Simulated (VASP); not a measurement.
# NaI (I4/mmm) in VASP: single point with HSE06

Aim: the single point of NaI with HSE06.

All numbers are computed with VASP 6.6.1; they aren't measurements. Logs are shortened: lines on timing, memory, paths and dates and some standing lists are left out, and cuts for length are marked.

## (1) The cell of the first run

It takes space group I4/mmm (No. 139, tetragonal). The conventional cell has a = 4.440 Å, b = 4.440 Å, c = 6.549 Å, α = 90.00°, β = 90.00°, γ = 90.00°. Na (site symmetry 4/mmm) has 6 I at 3.14 to 3.27 Å within 4.1 Å. Within 4.1 Å of I (site symmetry 4/mmm) lie 6 Na at 3.14 to 3.27 Å.

## (2) Single point, HSE06 (epitaxial xy strain -2.8%)

Input file POSCAR:

```
NaI
1.0
    0.0000000000      3.1398446171      3.2745201165
    3.1398446171      0.0000000000      3.2745201165
    3.1398446171      3.1398446171      0.0000000000
Na I
1 1
Direct
    0.0000000000      0.0000000000      0.0000000000
    0.5000000000      0.5000000000      0.5000000000
```

Input file INCAR.step1:

```
SYSTEM = NaI
PREC = Accurate ; ENCUT = 520
EDIFF = 1E-5 ; ISMEAR = 0
SIGMA = 0.01 ; LREAL = .False.
LASPH = .True. ; NELM = 60
ALGO = Normal ; ISIF = 2
LWAVE = .True. ; LCHARG = .False.
GGA = PE ; NBANDS = 14
KPAR = 2
```

Input file INCAR.step2:

```
SYSTEM = NaI
PREC = Accurate ; ENCUT = 520
EDIFF = 1E-6 ; ISMEAR = 0
SIGMA = 0.01 ; LREAL = .False.
LASPH = .True. ; NELM = 60
ALGO = Normal ; ISIF = 2
LWAVE = .False. ; LCHARG = .False.
GGA = PE ; LHFCALC = .True.
HFSCREEN = 0.2079 ; PRECFOCK = Normal
ISTART = 1 ; NBANDS = 14
KPAR = 2
```

Input file KPOINTS:

```
regular mesh
0
Gamma
  6 6 6
  0 0 0
```

Potentials or basis: VASP PAW PBE potentials, release 64 (Na_pv, I).

Started as:

```console
$ cat potpaw_PBE.64/Na_pv/POTCAR potpaw_PBE.64/I/POTCAR > POTCAR
$ cp INCAR.step1 INCAR
$ mpirun -np 2 vasp_std > vasp.out
$ cp INCAR.step2 INCAR
$ mpirun -np 2 vasp_std > vasp.out
```

OUTCAR:

```text
SYSTEM = NaI
   PREC = Accurate
   ENCUT = 520
   EDIFF = 1E-6
   ISMEAR = 0
   LREAL = .False.
   LASPH = .True.
   NELM = 60
   ISIF = 2
   GGA = PE
   LHFCALC = .True.
   HFSCREEN = 0.2079
   PRECFOCK = Normal
   ISTART = 1

 ion  position               nearest neighbor table
   1  0.000  0.000  0.000-   2 3.14   2 3.14   2 3.14   2 3.14
   2  0.500  0.500  0.500-   1 3.14   1 3.14   1 3.14   1 3.14

  LATTYP: Found a body centered tetragonal cell.
 ALAT       =     4.4404108412
 C/A-ratio  =     1.4748725889

  Lattice vectors:

 A1 = (  -3.1398446171,   0.0000000000,   3.2745201165)
 A2 = (   3.1398446171,   0.0000000000,   3.2745201165)
 A3 = (   0.0000000000,   3.1398446171,  -3.2745201165)

Analysis of symmetry for initial positions (statically):
=====================================================================
 Subroutine PRICEL returns:
 Original cell was already a primitive cell.

 Routine SETGRP: Setting up the symmetry group for a
 body centered tetragonal supercell.

 Subroutine GETGRP returns: Found 16 space group operations
 (whereof 16 operations were pure point group operations)
 out of a pool of 16 trial point group operations.

The static configuration has the point symmetry D_4h.

Analysis of symmetry for dynamics (positions and initial velocities):
=====================================================================
 Subroutine PRICEL returns:
 Original cell was already a primitive cell.

 Routine SETGRP: Setting up the symmetry group for a
 body centered tetragonal supercell.

 Subroutine GETGRP returns: Found 16 space group operations
 (whereof 16 operations were pure point group operations)
 out of a pool of 16 trial point group operations.

The dynamic configuration has the point symmetry D_4h.

 Subroutine INISYM returns: Found 16 space group operations
 (whereof 16 operations are pure point group operations),
 and found     1 'primitive' translations

----------------------------------------------------------------------------------------

                                     Primitive cell

  volume of cell :      64.5645

  direct lattice vectors                    reciprocal lattice vectors
     0.000000000  3.139844617  3.274520117    -0.159243549  0.159243549  0.152694130
     3.139844617  0.000000000  3.274520117     0.159243549 -0.159243549  0.152694130
     3.139844617  3.139844617  0.000000000     0.159243549  0.159243549 -0.152694130

  length of vectors
     4.536640410  4.536640410  4.440410841     0.272089164  0.272089164  0.272089164

  position of ions in fractional coordinates (direct lattice)
     0.000000000  0.000000000  0.000000000
     0.500000000  0.500000000  0.500000000

  ion indices of the primitive-cell ions
   primitive index   ion index
                 1           1
                 2           2

----------------------------------------------------------------------------------------

 KPOINTS: regular mesh

Automatic generation of k-mesh.
 Grid dimensions read from file:
 generate k-points for:    6    6    6

 Generating k-lattice:

  Cartesian coordinates                     Fractional coordinates (reciprocal lattice)
    -0.026540591  0.026540591  0.025449022     0.166666667  0.000000000  0.000000000
     0.026540591 -0.026540591  0.025449022     0.000000000  0.166666667  0.000000000
     0.026540591  0.026540591 -0.025449022    -0.000000000 -0.000000000  0.166666667

  Length of vectors
     0.045348194  0.045348194  0.045348194

  Shift w.r.t. Gamma in fractional coordinates (k-lattice)
     0.000000000  0.000000000  0.000000000

 Subroutine IBZKPT returns following result:
 ===========================================

 Found     30 irreducible k-points:

 Following reciprocal coordinates:
            Coordinates               Weight
  0.000000  0.000000  0.000000      1.000000
  0.166667  0.000000  0.000000      8.000000
  0.333333  0.000000  0.000000      8.000000
  0.500000  0.000000  0.000000      4.000000
  0.166667  0.166667  0.000000      2.000000
  0.333333  0.166667  0.000000      8.000000
[... 16 lines left out ...]
  0.333333  0.000000  0.333333      4.000000
  0.500000  0.000000  0.333333     16.000000
 [... further k-points ...]
   k-points           NKPTS =     30   k-points in BZ     NKDIM =    216   number of bands    NBANDS=     14
   number of dos      NEDOS =    301   number of ions     NIONS =      2
   total plane-waves  NPLWV =  46656
   dimension x,y,z NGX =    36 NGY =   36 NGZ =   36
   dimension x,y,z NGXF=    72 NGYF=   72 NGZF=   72
   ions per type =               1   1
   NGX,Y,Z   is equivalent  to a cutoff of  13.19, 13.19, 13.48 a.u.
   NGXF,Y,Z  is equivalent  to a cutoff of  26.38, 26.38, 26.96 a.u.
 SYSTEM =  NaI
   PREC   = accura    normal or accurate (medium, high low for compatibility)
   ISTART =      1    job   : 0-new  1-cont  2-samecut
   ICHARG =      0    charge: 1-file 2-atom 10-const
   ISPIN  =      1    spin polarized calculation?
   LNONCOLLINEAR =      F non collinear calculations
   LSORBIT =      F    spin-orbit coupling
   LASPH  =      T    aspherical Exc in radial PAW
   ENCUT  =  520.0 eV  38.22 Ry    6.18 a.u.   8.44  8.44  8.26*2*pi/ulx,y,z
   NELM   =     60;   NELMIN=  2; NELMDL=  0     # of ELM steps
   EDIFF  = 0.1E-05   stopping-criterion for ELM
   LREAL  =      F    real-space projection
   EDIFFG = 0.1E-04   stopping-criterion for IOM
   NSW    =      0    number of steps for IOM
   IBRION =     -1    ionic relax: 0-MD 1-quasi-New 2-CG
   NFREE  =      0    steps in history (QN), initial steepest desc. (CG)
   ISIF   =      2    stress and relaxation
   ISYM   =      3    0-nonsym 1-usesym 2-fastsym
   POTIM  = 0.5000    time-step for ionic-motion
   TEBEG  =    0.0;   TEEND  =   0.0 temperature during run
   PSTRESS=    0.0 pullay stress
   NELECT =      14.0000    total number of electrons
   NUPDOWN=      -1.0000    fix difference up-down
   EMIN   =  10.00;   EMAX   =-10.00  energy-range for DOS
   EFERMI =   0.00;   METHOD = LEGACY
   ISMEAR =     0;   SIGMA  =   0.01  broadening in eV -4-tet -1-fermi 0-gaus
   EFERMI_NEDOS =   21; number of points for ismear=-14 and -15
   IALGO  =     38    algorithm
   IMIX   =      1    mixing-type and parameters
     AMIX     =   0.40;   BMIX     =  1.00
     AMIX_MAG =   1.60;   BMIX_MAG =  1.00
  volume/ion in A,a.u.               =      32.28       217.85
  Fermi-wavevector in a.u.,A,eV,Ry     =   0.983527  1.858596 13.161254  0.967325
  Thomas-Fermi vector in A             =   2.114691
   LORBIT       =      0    0 simple, 1 ext, 2 COOP (PROOUT), +10 PAW based schemes
   GGA     = PE    functional components
   LHFCALC =     T    Hartree Fock is set to
   PRECFOCK=normal    Normal, Fast or Accurate (Low or Medium for compatibility)
   ENCUT4O =  -1.0   cutoff for four orbital integrals eV
   NKREDX  =     1    reduce k-point grid by
   NKREDY  =     1    reduce k-point grid by
   NKREDZ  =     1    reduce k-point grid by
   AEXX    =    0.2500 exact exchange contribution
   HFSCREEN=    0.2079 screening length (either q_TF or 0.3 A-1)
   HFSCREENC=   0.2079 screening length for correlation (either q_TF or 0.3 A-1)
   ENCUTFOCK=  -1.0 apply spherical cutoff to Coloumb kernel
   IVDW    =     0    specifies the selected vdW correction
   LEPSILON=     F    determine dielectric tensor
   LRPA    =     F    only Hartree local field effects (RPA)
 non-spin polarized calculation
 Gauss-broadening in eV      SIGMA  =   0.01
  energy-cutoff  :      520.00
  volume of cell :       64.56
 maximum number of plane-waves:      1755
 NGX is ok and might be reduce to    36

 number of electron      14.0000008 magnetization

 Free energy of the ion-electron system (eV)
  ---------------------------------------------------
  ext. energy  EPLUGINS =         0.00000000
  ---------------------------------------------------
  free energy    TOTEN  =        -6.24170483 eV

  energy without entropy =       -6.24170483  energy(sigma->0) =       -6.24170483

 E-fermi :   0.5873     XC(G=0):  -6.6163

 val. band max:        0.4705146008   @ k =   0.0000   0.0000   0.0000
 cond. band min:       5.2410985874   @ k =   0.0000   0.0000   0.0000
 fundamental gap:      4.7705839865
 Fermi energy:         0.5872548319

 k-point     1 :       0.0000    0.0000    0.0000
  band No.  band energies     occupation
      1     -24.2910      2.00000
      2     -24.2900      2.00000
      3     -24.2900      2.00000
      4     -11.6668      2.00000
      5       0.4268      2.00000
      6       0.4268      2.00000
      7       0.4705      2.00000
      8       5.2411      0.00000
      9       9.2709      0.00000
     10       9.5620      0.00000
     11       9.5620      0.00000
     12      11.2152      0.00000
     13      11.7410      0.00000
     14      12.0324      0.00000

 k-point     2 :       0.1667    0.0000    0.0000
  band No.  band energies     occupation
      1     -24.2921      2.00000
      2     -24.2907      2.00000
      3     -24.2900      2.00000
      4     -11.5709      2.00000
      5      -0.3796      2.00000
      6       0.3506      2.00000
      7       0.3534      2.00000
      8       6.0836      0.00000
      9       8.9744      0.00000
     10       9.5526      0.00000
     11       9.8251      0.00000
     12      10.8106      0.00000
     13      11.1076      0.00000
     14      12.6959      0.00000

 k-point     3 :       0.3333    0.0000    0.0000
  band No.  band energies     occupation
      1     -24.2953      2.00000
      2     -24.2911      2.00000
      3     -24.2899      2.00000
      4     -11.3656      2.00000
      5      -1.5838      2.00000
      6       0.1516      2.00000
      7       0.2151      2.00000
      8       6.6004      0.00000
      9       9.1139      0.00000
     10       9.4844      0.00000
     11       9.8703      0.00000
     12      11.9297      0.00000
     13      12.0442      0.00000
     14      12.1313      0.00000

 k-point     4 :       0.5000    0.0000    0.0000
  band No.  band energies     occupation
      1     -24.2970      2.00000
      2     -24.2912      2.00000
      3     -24.2899      2.00000
      4     -11.2551      2.00000
      5      -2.0850      2.00000
      6       0.0589      2.00000
      7       0.1498      2.00000
      8       6.5202      0.00000
      9       8.8689      0.00000
     10       9.2090      0.00000
     11      10.8616      0.00000
     12      12.0570      0.00000
     13      14.0775      0.00000
     14      14.3501      0.00000

 k-point     5 :       0.1667    0.1667    0.0000
  band No.  band energies     occupation
      1     -24.2922      2.00000
      2     -24.2905      2.00000
      3     -24.2905      2.00000
      4     -11.5514      2.00000
      5      -0.3262      2.00000
      6       0.2064      2.00000
      7       0.2064      2.00000
      8       6.3717      0.00000
      9       8.3156      0.00000
     10       9.4765      0.00000
     11      10.2689      0.00000
[... 276 lines left out ...]
 k-point    22 :      -0.3333    0.5000    0.1667
  band No.  band energies     occupation
      1     -24.2950      2.00000
      2     -24.2927      2.00000
      3     -24.2921      2.00000
      4     -11.1666      2.00000
      5      -1.5080      2.00000
      6      -0.8001      2.00000
      7      -0.5767      2.00000
      8       7.0687      0.00000
      9       8.0453      0.00000
     10      10.2063      0.00000
     11      10.4569      0.00000
     12      13.7789      0.00000
     13      14.4568      0.00000
     14      14.6343      0.00000

 k-point    23 :       0.3333    0.0000    0.3333
  band No.  band energies     occupation
      1     -24.2940      2.00000
      2     -24.2924      2.00000
      3     -24.2920      2.00000
      4     -11.2693      2.00000
      5      -1.4153      2.00000
      6      -0.3531      2.00000
      7      -0.1890      2.00000
      8       6.6583      0.00000
      9       7.2320      0.00000
     10      10.1344      0.00000
     11      11.5541      0.00000
     12      11.9838      0.00000
     13      12.6742      0.00000
     14      16.1247      0.00000

 k-point    24 :       0.5000    0.0000    0.3333
  band No.  band energies     occupation
      1     -24.2950      2.00000
      2     -24.2929      2.00000
      3     -24.2923      2.00000
      4     -11.1665      2.00000
      5      -1.6320      2.00000
      6      -0.7078      2.00000
      7      -0.3306      2.00000
      8       6.5523      0.00000
      9       7.5398      0.00000
     10      10.4036      0.00000
     11      11.3195      0.00000
     12      12.8564      0.00000
     13      14.3333      0.00000
     14      15.1293      0.00000

 [... further k-points ...]

------------------------ aborting loop because EDIFF is reached ----------------------------------------

  FORCE on cell =-STRESS in cart. coord.  units (eV):
  Direction    XX          YY          ZZ          XY          YZ          ZX
  --------------------------------------------------------------------------------------
  -------------------------------------------------------------------------------------
  Total        0.6168767      0.6168767      0.1001374      0.0000000      0.0000000     -0.0000000
  in kB       15.3078768     15.3078768      2.4849230      0.0000000      0.0000000     -0.0000000
  external PRESSURE =      11.0335589 kB  Pullay stress =       0.0000000 kB

 VOLUME and BASIS-vectors are now :
 -----------------------------------------------------------------------------
  energy-cutoff  :      520.00
  volume of cell :       64.56
      direct lattice vectors                 reciprocal lattice vectors
     0.000000000  3.139844617  3.274520117    -0.159243549  0.159243549  0.152694130
     3.139844617  0.000000000  3.274520117     0.159243549 -0.159243549  0.152694130
     3.139844617  3.139844617  0.000000000     0.159243549  0.159243549 -0.152694130

 POSITION                                       TOTAL-FORCE (eV/Angst)
 -----------------------------------------------------------------------------------
      0.00000      0.00000      0.00000         0.000000      0.000000      0.000000
      3.13984      3.13984      3.27452         0.000000      0.000000     -0.000000
 -----------------------------------------------------------------------------------
    total drift:                                0.000000     -0.000000      0.000001

  FREE ENERGIE OF THE ION-ELECTRON SYSTEM (eV)
  ---------------------------------------------------
  free  energy   TOTEN  =        -6.2417048284 eV

  energy  without entropy=       -6.2417048284  energy(sigma->0) =       -6.24170483
```

Run time: 30 min. Hardware: 2 MPI ranks of Intel Xeon Platinum 8488C (Sapphire Rapids), shared host; peak memory 0.34 GiB.

Results:

* Free energy: -6.2417 eV
* Pressure: 1.1 GPa
* Band gap on the k mesh: 4.77 eV

Levels at points of the mesh, in eV from the valence-band top:
| k point | band 3 | band 4 | band 5 | band 6 | band 7 | band 8 | band 9 | band 10 | band 11 | band 12 |
| --- | --- | --- | --- | --- | --- | --- | --- | --- | --- | --- |
| (0.00, 0.00, 0.00) | -24.76 | -12.14 | -0.04 | -0.04 | 0.00 | 4.77 | 8.80 | 9.09 | 9.09 | 10.74 |
| (0.50, 0.00, 0.00) | -24.76 | -11.73 | -2.56 | -0.41 | -0.32 | 6.05 | 8.40 | 8.74 | 10.39 | 11.59 |
| (0.50, 0.50, 0.00) | -24.76 | -11.66 | -2.26 | -0.82 | -0.82 | 5.60 | 6.47 | 11.19 | 13.03 | 13.03 |
| (0.50, 0.00, 0.50) | -24.76 | -11.61 | -2.25 | -1.04 | -0.85 | 5.52 | 6.36 | 11.48 | 12.47 | 12.98 |

Caveat: the cell differs from its parent crystal (epitaxial xy strain -2.8%); the PAW data sets were made with another functional, which shifts forces and pressure a little; spin-orbit coupling is left out, which moves the levels of the heavy elements.
